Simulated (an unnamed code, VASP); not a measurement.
One calculation of CoPtO2, two programs

INCAR

```
PREC = Accurate
ENCUT = 520
EDIFF = 1E-6
ISMEAR = 0
SIGMA = 0.05
LREAL = False
LASPH = True
NELM = 60
ALGO = Normal
ISIF = 2
LWAVE = False
LCHARG = False
GGA = PE
NBANDS = 24
```

File KPOINTS:

```
Automatic mesh
0
Gamma
  12 12 12
```

Contents of POSCAR:

```
CoPtO2
1.0
    1.4122699173      0.8153744169      5.9393891094
   -1.4122699173      0.8153744169      5.9393891094
    0.0000000000     -1.6307488338      5.9393891094
Co Pt O
1 1 2
Direct
    0.5000000000      0.5000000000      0.5000000000
    0.0000000000      0.0000000000      0.0000000000
    0.8933682195      0.8933682195      0.8933682195
    0.1122440300      0.1122440300      0.1122440300
```

Input for the unnamed code:

```yaml
crystal:
  lattice:
    - [1.4122699173, 0.8153744169, 5.9393891094]
    - [-1.4122699173, 0.8153744169, 5.9393891094]
    - [0.0, -1.6307488338, 5.9393891094]
  atoms:
    - { symbol: Co, position: [0.5, 0.5, 0.5] }
    - { symbol: Pt, position: [0.0, 0.0, 0.0] }
    - { symbol: O, position: [0.8933682195, 0.8933682195, 0.8933682195] }
    - { symbol: O, position: [0.11224403, 0.11224403, 0.11224403] }
basis:
  ecutwfc: 420
  fft_grid_basis: typed
kpoints:
  mp_grid: { grid: [12, 12, 12] }
hamiltonian:
  xc: pbe
scf:
  occupations: { method: gaussian, width: 0.05 }
output:
  forces: true
  stress: true
  eigenvalues: true
  bader: true
  write_density: true
  volumetric_format: npy
```

Alike in both runs: task single point; functional PBE; k mesh 12 × 12 × 12; occupations gaussian, width 0.05 eV; no spin polarisation.

```csv
,VASP,unnamed code
version,VASP 6.6.1,unnamed code
potentials or method,"VASP PAW PBE potentials, release 64 (Co, Pt, O), cutoff 520 eV","scalar-relativistic, plane waves, PAW"
valence electrons in the cell,31,47
```

```tsv
	VASP	unnamed code	unnamed code less VASP
gap on the k mesh at the Fermi level (eV)	none	none	-
pressure (GPa)	7.4	7.2	-0.23
traceless stress, the component that is largest in VASP (GPa)	7.97	7.35	-0.619
rms of the force components (eV/Å)	0.991	0.971	-0.0205
```

Atom by atom the forces differ by 0.026 eV/Å (rms over components). A gap of «none» marks a metal or a gap that the smearing closes. With one functional, cell and mesh, what is left measures potentials, basis and numerics. VASP's potentials hold 31 valence electrons a cell and the unnamed code's 47, so a difference there can come from the potentials and not from the codes.

Neither program's run includes spin-orbit coupling.

Time and hardware:

- unnamed code: 54 s of wall time on 1 thread of an Arm Neoverse V1, started by `dft run input.yaml --threads 1 --pin off --max-ram 2560MiB --backend cpu --events-out ev --progress --plain --runs-dir out`.

Each time is that of a single run on a shared host, so it is rough. A run may also have computed things that aren't shown. The unnamed code was a development build. These times show the scale of the cost.
